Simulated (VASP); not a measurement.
# HfSiO4 (I-4m2) in VASP: settings compared, part 2 of 3

VASP 6.6.1. The steps go on from the part before.

## (5) Single point, PBE

This run uses another cell than the first one, of 11.57 Å³/atom.

File INCAR:

```
SYSTEM = HfSiO4
ALGO     = Normal         ! electronic algorithm
EDIFF    = 1E-6           ! SCF threshold, eV
ENCUT    = 520            ! plane-wave cutoff, eV
GGA      = PE             ! functional
ISIF     = 2              ! what is computed and relaxed
ISMEAR   = -1             ! smearing method
LASPH    = .True.         ! aspherical terms in the spheres
LCHARG   = .True.         ! write CHGCAR
LELF     = .True.         ! ELF
LREAL    = .False.        ! projectors in reciprocal space
LVHAR    = .True.       
LWAVE    = .False.        ! write WAVECAR
NBANDS   = 28             ! bands
NELM     = 100            ! most SCF steps
PREC     = Accurate       ! precision mode
SIGMA    = 0.02           ! smearing width, eV
```

File KPOINTS:

```
k-points
0
Gamma
  10 10 10
  0 0 0
```

File POSCAR:

```
HfSiO4
1.0
   -1.8761446570      1.8761446570      4.9306409196
    1.8761446570     -1.8761446570      4.9306409196
    1.8761446570      1.8761446570     -4.9306409196
Hf Si O
1 1 4
Direct
    0.0000000000      0.0000000000      0.0000000000
    0.7500000000      0.2500000000      0.5000000000
    0.9278095355      0.4278095355      0.5000000000
    0.2203501767      0.2203501767      0.0000000000
    0.5721904645      0.0721904645      0.5000000000
    0.7796498233      0.7796498233      0.0000000000
```

Potentials or basis: VASP PAW PBE potentials, release 64 (Hf_pv, Si, O).

Started as:

```console
cat potpaw_PBE.64/Hf_pv/POTCAR potpaw_PBE.64/Si/POTCAR potpaw_PBE.64/O/POTCAR > POTCAR
mpirun -np 1 vasp_std > vasp.out
```

OUTCAR:

```text
SYSTEM = HfSiO4
   EDIFF = 1E-6
   ENCUT = 520
   GGA = PE
   ISIF = 2
   ISMEAR = -1
   LASPH = .True.
   LREAL = .False.
   NELM = 100
   PREC = Accurate

 ion  position               nearest neighbor table
   1  0.000  0.000  0.000-   5 2.01   3 2.01   5 2.01   3 2.01   4 2.17   6 2.17   2 3.10   2 3.10
                             2 3.10   2 3.10
   2  0.750  0.250  0.500-   3 1.75   5 1.75   4 1.90   6 1.90   6 1.90   4 1.90   1 3.10   1 3.10
                             1 3.10   1 3.10
   3  0.928  0.428  0.500-   2 1.75   1 2.01   1 2.01
   4  0.220  0.220  0.000-   2 1.90   2 1.90   1 2.17
   5  0.572  0.072  0.500-   2 1.75   1 2.01   1 2.01
   6  0.780  0.780  0.000-   2 1.90   2 1.90   1 2.17

  LATTYP: Found a body centered tetragonal cell.
 ALAT       =     3.7522893140
 C/A-ratio  =     2.6280707627

  Lattice vectors:

 A1 = (  -1.8761446570,   1.8761446570,   4.9306409196)
 A2 = (   1.8761446570,  -1.8761446570,   4.9306409196)
 A3 = (   1.8761446570,   1.8761446570,  -4.9306409196)

Analysis of symmetry for initial positions (statically):
=====================================================================
 Subroutine PRICEL returns:
 Original cell was already a primitive cell.

 Routine SETGRP: Setting up the symmetry group for a
 body centered tetragonal supercell.

 Subroutine GETGRP returns: Found  8 space group operations
 (whereof  8 operations were pure point group operations)
 out of a pool of 16 trial point group operations.

The static configuration has the point symmetry D_2d.

Analysis of symmetry for dynamics (positions and initial velocities):
=====================================================================
 Subroutine PRICEL returns:
 Original cell was already a primitive cell.

 Routine SETGRP: Setting up the symmetry group for a
 body centered tetragonal supercell.

 Subroutine GETGRP returns: Found  8 space group operations
 (whereof  8 operations were pure point group operations)
 out of a pool of 16 trial point group operations.

The dynamic configuration has the point symmetry D_2d.

 Subroutine INISYM returns: Found  8 space group operations
 (whereof  8 operations are pure point group operations),
 and found     1 'primitive' translations

----------------------------------------------------------------------------------------

                                     Primitive cell

  volume of cell :      69.4218

  direct lattice vectors                    reciprocal lattice vectors
    -1.876144657  1.876144657  4.930640920     0.000000000  0.266503970  0.101406695
     1.876144657 -1.876144657  4.930640920     0.266503970  0.000000000  0.101406695
     1.876144657  1.876144657 -4.930640920     0.266503970  0.266503970  0.000000000

  length of vectors
     5.599201499  5.599201499  5.599201499     0.285145023  0.285145023  0.376893529

  position of ions in fractional coordinates (direct lattice)
     0.000000000  0.000000000  0.000000000
     0.750000000  0.250000000  0.500000000
     0.927809536  0.427809536  0.500000000
     0.220350177  0.220350177  0.000000000
     0.572190464  0.072190464  0.500000000
     0.779649823  0.779649823  0.000000000

  ion indices of the primitive-cell ions
[... 35 lines left out ...]
            Coordinates               Weight
  0.000000  0.000000  0.000000      1.000000
  0.100000 -0.000000  0.000000      8.000000
  0.200000 -0.000000  0.000000      8.000000
  0.300000  0.000000 -0.000000      8.000000
  0.400000 -0.000000  0.000000      8.000000
  0.500000  0.000000  0.000000      4.000000
[... 16 lines left out ...]
  0.300000  0.300000 -0.000000      8.000000
  0.400000  0.300000  0.000000     16.000000
 [... further k-points ...]
   k-points           NKPTS =    102   k-points in BZ     NKDIM =    102   number of bands    NBANDS=     28
   number of dos      NEDOS =    301   number of ions     NIONS =      6
   total plane-waves  NPLWV =  74088
   dimension x,y,z NGX =    42 NGY =   42 NGZ =   42
   dimension x,y,z NGXF=    84 NGYF=   84 NGZF=   84
   ions per type =               1   1   4
   NGX,Y,Z   is equivalent  to a cutoff of  12.47, 12.47, 12.47 a.u.
   NGXF,Y,Z  is equivalent  to a cutoff of  24.94, 24.94, 24.94 a.u.
 SYSTEM =  HfSiO4
   PREC   = accura    normal or accurate (medium, high low for compatibility)
   ISTART =      0    job   : 0-new  1-cont  2-samecut
   ICHARG =      2    charge: 1-file 2-atom 10-const
   ISPIN  =      1    spin polarized calculation?
   LNONCOLLINEAR =      F non collinear calculations
   LSORBIT =      F    spin-orbit coupling
   LASPH  =      T    aspherical Exc in radial PAW
   ENCUT  =  520.0 eV  38.22 Ry    6.18 a.u.  10.41 10.41 10.41*2*pi/ulx,y,z
   NELM   =    100;   NELMIN=  2; NELMDL= -5     # of ELM steps
   EDIFF  = 0.1E-05   stopping-criterion for ELM
   LREAL  =      F    real-space projection
   EDIFFG = 0.1E-04   stopping-criterion for IOM
   NSW    =      0    number of steps for IOM
   IBRION =     -1    ionic relax: 0-MD 1-quasi-New 2-CG
   NFREE  =      0    steps in history (QN), initial steepest desc. (CG)
   ISIF   =      2    stress and relaxation
   ISYM   =      2    0-nonsym 1-usesym 2-fastsym
   POTIM  = 0.5000    time-step for ionic-motion
   TEBEG  =    0.0;   TEEND  =   0.0 temperature during run
   PSTRESS=    0.0 pullay stress
   NELECT =      38.0000    total number of electrons
   NUPDOWN=      -1.0000    fix difference up-down
   EMIN   =  10.00;   EMAX   =-10.00  energy-range for DOS
   EFERMI =   0.00;   METHOD = LEGACY
   ISMEAR =    -1;   SIGMA  =   0.02  broadening in eV -4-tet -1-fermi 0-gaus
   EFERMI_NEDOS =   21; number of points for ismear=-14 and -15
   IALGO  =     38    algorithm
   IMIX   =      4    mixing-type and parameters
     AMIX     =   0.40;   BMIX     =  1.00
     AMIX_MAG =   1.60;   BMIX_MAG =  1.00
  volume/ion in A,a.u.               =      11.57        78.08
  Fermi-wavevector in a.u.,A,eV,Ry     =   1.339175  2.530674 24.400551  1.793390
  Thomas-Fermi vector in A             =   2.467588
   LORBIT       =      0    0 simple, 1 ext, 2 COOP (PROOUT), +10 PAW based schemes
   GGA     = PE    functional components
   LHFCALC =     F    Hartree Fock is set to
   AEXX    =    0.0000 exact exchange contribution
   IVDW    =     0    specifies the selected vdW correction
   LEPSILON=     F    determine dielectric tensor
   LRPA    =     F    only Hartree local field effects (RPA)
 non-spin polarized calculation
  energy-cutoff  :      520.00
  volume of cell :       69.42
 maximum number of plane-waves:      1884
 NGX is ok and might be reduce to    42
   NGX = 21   NGY = 21   NGZ = 21

 number of electron      38.0000006 magnetization

 Free energy of the ion-electron system (eV)
  ---------------------------------------------------
  ext. energy  EPLUGINS =         0.00000000
  ---------------------------------------------------
  free energy    TOTEN  =       -52.68056218 eV

  energy without entropy =      -52.68056218  energy(sigma->0) =      -52.68056218

 E-fermi :   3.9929     XC(G=0): -10.5669

 val. band max:        3.5215966165   @ k =   0.5000   0.5000   0.0000
 cond. band min:       7.5088816333   @ k =   0.3000   0.3000   0.2000
 fundamental gap:      3.9872850167
 Fermi energy:         3.9929281383

 k-point     1 :       0.0000    0.0000    0.0000
  band No.  band energies     occupation
      1     -26.3430      2.00000
      2     -26.3430      2.00000
      3     -26.2762      2.00000
      4     -16.3850      2.00000
      5     -15.1487      2.00000
      6     -13.6897      2.00000
[... 733 lines left out ...]
     27      14.0532      0.00000
     28      14.4269      0.00000

 [... further k-points ...]

------------------------ aborting loop because EDIFF is reached ----------------------------------------

  FORCE on cell =-STRESS in cart. coord.  units (eV):
  Direction    XX          YY          ZZ          XY          YZ          ZX
  --------------------------------------------------------------------------------------
  -------------------------------------------------------------------------------------
  Total       -0.5419147     -0.5419147     -0.6403933      0.0000000      0.0000000      0.0000000
  in kB      -12.5067808    -12.5067808    -14.7795539      0.0000000      0.0000000      0.0000000
  external PRESSURE =     -13.2643718 kB  Pullay stress =       0.0000000 kB

 VOLUME and BASIS-vectors are now :
 -----------------------------------------------------------------------------
  energy-cutoff  :      520.00
  volume of cell :       69.42
      direct lattice vectors                 reciprocal lattice vectors
    -1.876144657  1.876144657  4.930640920     0.000000000  0.266503970  0.101406695
     1.876144657 -1.876144657  4.930640920     0.266503970  0.000000000  0.101406695
     1.876144657  1.876144657 -4.930640920     0.266503970  0.266503970  0.000000000

 POSITION                                       TOTAL-FORCE (eV/Angst)
 -----------------------------------------------------------------------------------
      0.00000      0.00000      0.00000        -0.000000      0.000000      0.000000
      0.00000      1.87614      2.46532        -0.000000      0.000000      0.000000
      0.00000      1.87614      4.21875         0.000000     -0.000000      0.140298
      0.00000      0.00000      2.17294        -0.000000      0.000000     -0.116267
      0.00000      1.87614      0.71189         0.000000     -0.000000     -0.140298
      0.00000      0.00000      7.68835        -0.000000      0.000000      0.116267
 -----------------------------------------------------------------------------------
    total drift:                               -0.000000      0.000000      0.000000

  FREE ENERGIE OF THE ION-ELECTRON SYSTEM (eV)
  ---------------------------------------------------
  free  energy   TOTEN  =       -52.6805621775 eV

  energy  without entropy=      -52.6805621775  energy(sigma->0) =      -52.68056218
```

Run time: 2.5 min. Hardware: 1 thread of Intel Xeon 6975P-C (Granite Rapids), shared host; peak memory 0.37 GiB.

Results:

| Quantity | Value |
| --- | --- |
| Free energy | -52.6806 eV |
| Pressure | -1.3 GPa |
| Largest force | 0.140 eV/Å |
| Band gap on the k mesh | 3.99 eV (least direct gap 3.99 eV) |

Forces on the atoms (eV/Å):
```
Hf   0.000  0.000  0.000
Si   0.000  0.000  0.000
O    0.000  0.000  0.140
O    0.000  0.000 -0.116
O    0.000  0.000 -0.140
O    0.000  0.000  0.116
```

Levels at points of the mesh, in eV from the valence-band top:
| k point | band 17 | band 18 | band 19 | band 20 | band 21 | band 22 |
| --- | --- | --- | --- | --- | --- | --- |
| (0.00, 0.00, 0.00) | -1.25 | -0.51 | -0.51 | 3.99 | 4.18 | 6.84 |
| (0.50, 0.00, 0.00) | -1.40 | -1.31 | -1.00 | 4.42 | 5.19 | 6.72 |
| (0.50, 0.50, 0.00) | -1.93 | -1.03 | 0.00 | 4.20 | 4.22 | 6.42 |
| (0.50, 0.50, 0.50) | -1.58 | -0.36 | -0.36 | 4.04 | 4.74 | 6.03 |

Caveat: spin-orbit coupling is left out, which moves the levels of the heavy elements. A k mesh can miss the band edges.

(Part 2 of 3 ends here.)
